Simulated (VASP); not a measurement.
# CdTe (F-43m) in VASP: notebook, part 2 of 2

VASP 6.6.1.

### Step 3. Single point, PBE

INCAR

```
SYSTEM = CdTe
PREC = Accurate
ENCUT = 500
EDIFF = 1E-6
ISMEAR = 0
SIGMA = 0.02
LREAL = .FALSE.
LASPH = .TRUE.
NELM = 120
ALGO = Normal
ISIF = 2
LWAVE = .FALSE.
LCHARG = .TRUE.
GGA = PE
LELF = .TRUE.
LVHAR = .TRUE.
NBANDS = 16
GGA_COMPAT = .FALSE.
```

KPOINTS

```
regular mesh
0
G
  8 8 8
  0 0 0
```

POSCAR

```
CdTe
1.0
    0.0000000000      3.3094718649      3.3094718649
    3.3094718649      0.0000000000      3.3094718649
    3.3094718649      3.3094718649      0.0000000000
Cd Te
1 1
Direct
    0.0000000000      0.0000000000      0.0000000000
    0.2500000000      0.2500000000      0.2500000000
```

Potentials or basis: VASP PAW PBE potentials, release 64 (Cd, Te).

The run is started by

```bash
$ cat potpaw_PBE.64/Cd/POTCAR potpaw_PBE.64/Te/POTCAR > POTCAR
$ mpirun -np 1 vasp_std > vasp.out
```

OUTCAR:

```text
SYSTEM = CdTe
   PREC = Accurate
   ENCUT = 500
   EDIFF = 1E-6
   ISMEAR = 0
   LREAL = .FALSE.
   LASPH = .TRUE.
   NELM = 120
   ISIF = 2
   GGA = PE

 ion  position               nearest neighbor table
   1  0.000  0.000  0.000-   2 2.87   2 2.87   2 2.87   2 2.87
   2  0.250  0.250  0.250-   1 2.87   1 2.87   1 2.87   1 2.87

  LATTYP: Found a face centered cubic cell.
 ALAT       =     6.6189437298

  Lattice vectors:

 A1 = (   0.0000000000,   3.3094718649,   3.3094718649)
[... 642 lines left out ...]

------------------------ aborting loop because EDIFF is reached ----------------------------------------

  FORCE on cell =-STRESS in cart. coord.  units (eV):
  Direction    XX          YY          ZZ          XY          YZ          ZX
  --------------------------------------------------------------------------------------
  -------------------------------------------------------------------------------------
  Total        0.0459961      0.0459961      0.0459961      0.0000000      0.0000000      0.0000000
  in kB        1.0165418      1.0165418      1.0165418      0.0000000      0.0000000      0.0000000
  external PRESSURE =       1.0165418 kB  Pullay stress =       0.0000000 kB

 VOLUME and BASIS-vectors are now :
 -----------------------------------------------------------------------------
  energy-cutoff  :      500.00
  volume of cell :       72.49
      direct lattice vectors                 reciprocal lattice vectors
     0.000000000  3.309471865  3.309471865    -0.151081508  0.151081508  0.151081508
     3.309471865  0.000000000  3.309471865     0.151081508 -0.151081508  0.151081508
     3.309471865  3.309471865  0.000000000     0.151081508  0.151081508 -0.151081508

 POSITION                                       TOTAL-FORCE (eV/Angst)
 -----------------------------------------------------------------------------------
      0.00000      0.00000      0.00000         0.000000      0.000000      0.000000
      1.65474      1.65474      1.65474        -0.000000     -0.000000     -0.000000
 -----------------------------------------------------------------------------------
    total drift:                                0.000000      0.000000     -0.000000

  FREE ENERGIE OF THE ION-ELECTRON SYSTEM (eV)
  ---------------------------------------------------
  free  energy   TOTEN  =        -4.8120510417 eV

  energy  without entropy=       -4.8120510417  energy(sigma->0) =       -4.81205104
```

OSZICAR:

```text
N       E                     dE             d eps       ncg     rms          rms(c)
DAV:   1     0.954131465101E+02    0.95413E+02   -0.80423E+03   944   0.936E+02
DAV:   2    -0.165267939808E+01   -0.97066E+02   -0.92839E+02  1120   0.229E+02
DAV:   3    -0.501391396986E+01   -0.33612E+01   -0.33574E+01  1120   0.443E+01
DAV:   4    -0.504664701599E+01   -0.32733E-01   -0.32732E-01  1384   0.376E+00
DAV:   5    -0.504672175635E+01   -0.74740E-04   -0.74740E-04  1208   0.174E-01    0.493E+00
DAV:   6    -0.482556339683E+01    0.22116E+00   -0.37832E-01  1104   0.697E+00    0.413E+00
DAV:   7    -0.481064449763E+01    0.14919E-01   -0.10178E-01  1104   0.202E+00    0.163E+00
DAV:   8    -0.481160364278E+01   -0.95915E-03   -0.97234E-03  1008   0.110E+00    0.440E-01
DAV:   9    -0.481195502397E+01   -0.35138E-03   -0.97687E-04  1064   0.310E-01    0.937E-02
DAV:  10    -0.481200929447E+01   -0.54270E-04   -0.10697E-04  1176   0.100E-01    0.543E-02
DAV:  11    -0.481205192160E+01   -0.42627E-04   -0.81434E-05  1048   0.528E-02    0.365E-02
DAV:  12    -0.481205104171E+01    0.87989E-06   -0.31075E-06  1120   0.127E-02
   1 F= -.48120510E+01 E0= -.48120510E+01  d E =-.133211E-15
```

It used 31 s of CPU time on 1 thread of Intel(R) Xeon(R) Processor (Emerald Rapids), with other jobs on the host.

What came out:

* Free energy: -4.8121 eV
* Pressure: 0.1 GPa
* Band gap on the k mesh: 0.58 eV

Levels at points of the mesh, in eV from the valence-band top:
| k point | band 5 | band 6 | band 7 | band 8 | band 9 | band 10 | band 11 | band 12 | band 13 | band 14 |
| --- | --- | --- | --- | --- | --- | --- | --- | --- | --- | --- |
| (0.00, 0.00, 0.00) | -7.87 | -7.87 | 0.00 | 0.00 | 0.00 | 0.58 | 4.64 | 4.64 | 4.64 | 7.38 |
| (0.50, 0.00, 0.00) | -7.86 | -7.57 | -4.08 | -0.69 | -0.69 | 1.75 | 5.21 | 5.21 | 7.01 | 8.44 |
| (0.50, 0.50, 0.00) | -7.85 | -7.45 | -4.01 | -1.66 | -1.66 | 2.67 | 2.74 | 8.51 | 8.81 | 8.81 |

Caveat: semilocal functionals underestimate gaps, and a narrow one can read as zero; spin-orbit coupling is left out, which moves the levels of the heavy elements.

### Step 4. Single point, PBE

INCAR

```
SYSTEM = CdTe
PREC = Accurate ; ENCUT = 500
EDIFF = 1E-6 ; ISMEAR = 0
SIGMA = 0.02 ; LREAL = .FALSE.
LASPH = .TRUE. ; NELM = 120
ALGO = Normal ; ISIF = 2
LWAVE = .FALSE. ; LCHARG = .TRUE.
GGA = PE ; LELF = .TRUE.
LVHAR = .TRUE. ; NBANDS = 16
GGA_COMPAT = .FALSE.
```

KPOINTS

```
Automatic mesh
0
G
  10 10 10
  0 0 0
```

POSCAR is that of step 3.

The run is started by

```bash
$ cat potpaw_PBE.64/Cd/POTCAR potpaw_PBE.64/Te/POTCAR > POTCAR
$ mpirun -np 1 vasp_std > vasp.out
```

Run time: 77 s. Hardware: 1 thread of Intel Xeon 8481C, shared host; peak memory 0.23 GiB.

The run converged. Its results:

- Free energy: -4.8128 eV
- Pressure: 0.1 GPa
- Band gap on the k mesh: 0.58 eV

Levels at points of the mesh, in eV from the valence-band top:
| k point | band 5 | band 6 | band 7 | band 8 | band 9 | band 10 | band 11 | band 12 | band 13 | band 14 |
| --- | --- | --- | --- | --- | --- | --- | --- | --- | --- | --- |
| (0.00, 0.00, 0.00) | -7.87 | -7.87 | 0.00 | 0.00 | 0.00 | 0.58 | 4.64 | 4.64 | 4.64 | 7.38 |
| (0.50, 0.00, 0.00) | -7.86 | -7.57 | -4.08 | -0.69 | -0.69 | 1.75 | 5.21 | 5.21 | 7.01 | 8.44 |
| (0.50, 0.50, 0.00) | -7.85 | -7.45 | -4.01 | -1.66 | -1.66 | 2.67 | 2.74 | 8.51 | 8.81 | 8.81 |

Caveat: semilocal functionals underestimate gaps, and a narrow one can read as zero; spin-orbit coupling is left out, which moves the levels of the heavy elements.

### Step 5. Relaxation of cell and atoms, PBE

INCAR

```
  PREC = Accurate
  ENCUT = 500
  EDIFF = 1E-7
  ISMEAR = 0
  SIGMA = 0.02
  LREAL = F
  LASPH = T
  NELM = 120
  ALGO = Normal
  ISIF = 3
  LWAVE = F
  LCHARG = F
  GGA = PE
  IBRION = 2
  NSW = 100
  EDIFFG = -0.002
  GGA_COMPAT = F
  NELMIN = 4
```

KPOINTS

```
regular mesh
0
Gamma
  10 10 10
```

POSCAR is that of step 4.

The run is started by

```bash
$ cat potpaw_PBE.64/Cd/POTCAR potpaw_PBE.64/Te/POTCAR > POTCAR
$ mpirun -np 1 vasp_std > vasp.out
```

Wall time 71 s (1 thread of Intel Xeon 8481C, shared host); peak memory 0.24 GiB.

It converged, with:

```
Free energy                           : -4.8128 eV
Relaxed volume                        : 36.34 Å³/atom
Relaxed cell                          : a = 4.684 Å, b = 4.684 Å, c = 4.684 Å, α = 60.00°, β = 60.00°, γ = 60.00°
Space group after relaxing (to 0.1 Å) : F-43m (No. 216)
Energy gained by relaxing             : 0.0 meV/atom
Ionic steps                           : 3
Pressure after relaxing               : 0.0 GPa
Band gap on the k mesh                : 0.57 eV
```

Final structure:
```
Cd Te
1.0
     0.00000    3.31230    3.31230
     3.31230    0.00000    3.31230
     3.31230    3.31230    0.00000
Cd Te
1 1
Direct
  0.00000 0.00000 0.00000
  0.25000 0.25000 0.25000
```

Levels at points of the mesh, in eV from the valence-band top:
| k point | band 6 | band 7 | band 8 | band 9 | band 10 | band 11 | band 12 | band 13 |
| --- | --- | --- | --- | --- | --- | --- | --- | --- |
| (0.00, 0.00, 0.00) | -7.87 | 0.00 | 0.00 | 0.00 | 0.57 | 4.64 | 4.64 | 4.64 |
| (0.50, 0.00, 0.00) | -7.56 | -4.06 | -0.68 | -0.68 | 1.75 | 5.21 | 5.21 | 7.01 |
| (0.50, 0.50, 0.00) | -7.45 | -4.00 | -1.65 | -1.65 | 2.67 | 2.75 | 8.50 | 8.80 |

Caveat: semilocal functionals underestimate gaps, and a narrow one can read as zero; spin-orbit coupling is left out, which moves the levels of the heavy elements.

### Step 6. The runs side by side

| task | cell | k mesh | gap on the mesh (eV) | pressure (GPa) |
| --- | --- | --- | --- | --- |
| single point | as given | 10 × 10 × 10 | 0.58 | 0.1 |
| single point | as given | 8 × 8 × 8 | 0.58 | 0.1 |
| relaxation of cell and atoms | relaxed | 10 × 10 × 10 | 0.57 | 0.0 |

Alike in all rows: level PBE; potentials or basis VASP PAW PBE potentials, release 64 (Cd, Te); no spin polarisation; cutoff (eV) 500; smearing gaussian 0.02 eV.

Caveats: semilocal functionals underestimate gaps, and a narrow one can read as zero; spin-orbit coupling is left out, which moves the levels of the heavy elements.

Total energies depend on the potentials used, so only differences within one code and one set of settings carry meaning.
